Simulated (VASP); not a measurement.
Set up this calculation in VASP 6.6.1, as the native input.

```yaml
Task: single point
Functional: PBEsol
Dispersion: D3(BJ)
Potentials_or_basis: VASP PAW PBE potentials, release 64 (S, Mo_sv)
Cutoff: 400 eV
k_mesh: 12 × 12 × 1
Occupations: gaussian, width 0.03 eV
Spin: no spin polarisation
Dipole_correction: yes
Further_INCAR_settings: ALGO = Normal; EDIFF = 1e-06; NBANDS = 20; NELMDL = -8
```

The structure of MoS2 lies in POSCAR:

```
MoS2
1.0
    3.1168881083      0.0000000000      0.0000000000
   -1.5584440542      2.6993042826      0.0000000000
    0.0000000000      0.0000000000     30.0399999981
S Mo
2 1
Direct
    0.6666666667      0.3333333333      0.2328845217
    0.6666666667      0.3333333333      0.3370222693
    0.3333333333      0.6666666667      0.2849533955
```

The input as run:

INCAR

```
PREC = Accurate ; ENCUT = 400
EDIFF = 1E-6 ; ISMEAR = 0
SIGMA = 0.03 ; LREAL = False
LASPH = True ; NELM = 120
ALGO = Normal ; ISIF = 2
LWAVE = False ; LCHARG = False
LDIPOL = True ; IDIPOL = 3
DIPOL = 0.5 0.5 0.285 ; GGA = PS
IVDW = 12 ; NBANDS = 20
GGA_COMPAT = False ; NELMDL = -8
```

KPOINTS

```
regular mesh
0
Gamma
  12 12 1
```

Potentials or basis: VASP PAW PBE potentials, release 64 (S, Mo_sv).

The run is started by

```bash
$ cat potpaw_PBE.64/S/POTCAR potpaw_PBE.64/Mo_sv/POTCAR > POTCAR
$ mpirun -np 1 vasp_std > vasp.out
```

It gave:

```
Band gap on the k mesh     : 1.90 eV
Dispersion energy per atom : -0.250 eV
```

Wall time 82 s on 1 thread of Intel Xeon 8481C, with other jobs on the host, peak memory 0.3 GiB.
